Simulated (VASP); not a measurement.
**Mn: relaxation of cell and atoms with PBEsol**

Crystal: Mn.

```
Mn
1.0
     0.00000    1.72932    1.72932
     1.72932    0.00000    1.72932
     1.72932    1.72932    0.00000
Mn
1
Direct
  0.50000 0.50000 0.50000
```

- Program: VASP 6.6.1
- Task: relaxation of cell and atoms
- Functional: PBEsol
- Potentials or basis: VASP PAW PBE potentials, release 64 (Mn_pv)
- Cutoff: 600 eV
- k mesh: 28 × 28 × 28
- Occupations: gaussian, width 0.1 eV
- Spin: no spin polarisation
- Dipole correction: no
- Further INCAR settings: ALGO = Normal; EDIFF = 1e-06; IBRION = 2; EDIFFG = -0.01; NSW = 100; ISIF = 3

The relaxed volume is 10.35 Å³/atom and the relaxed cell is a = 2.446 Å, b = 2.446 Å, c = 2.446 Å, α = 60.00°, β = 60.00°, γ = 60.00°. The space group after relaxing (to 0.05 Å) is Fm-3m (No. 225). The energy gained by relaxing is 0.0 meV/atom and the ionic steps are 3. The pressure after relaxing is 0.0 GPa.

Final structure:
```
Mn
1.0
     0.00000    1.72967    1.72967
     1.72967    0.00000    1.72967
     1.72967    1.72967    0.00000
Mn
1
Cartesian
  1.7297 1.7297 1.7297
```

Levels at points of the mesh, in eV from the Fermi level:
```tsv
k point	band 5	band 6	band 7	band 8	band 9	band 10
(0.00, 0.00, 0.00)	-1.21	-1.21	-1.21	0.56	0.56	21.65
(0.50, 0.00, 0.00)	-1.35	-1.35	0.53	1.82	1.82	9.46
(0.50, 0.50, 0.00)	-4.14	1.76	2.15	2.15	3.67	12.74
```

Wall time 2.7 min on 1 thread of AMD EPYC 7R13 (shared host), peak memory 0.17 GiB.

Caveat: the PAW data sets were made with another functional, which shifts forces and pressure a little; the run has no spin polarisation. Spin polarisation is off, so any magnetic state and its effect on volume and gap are missing.
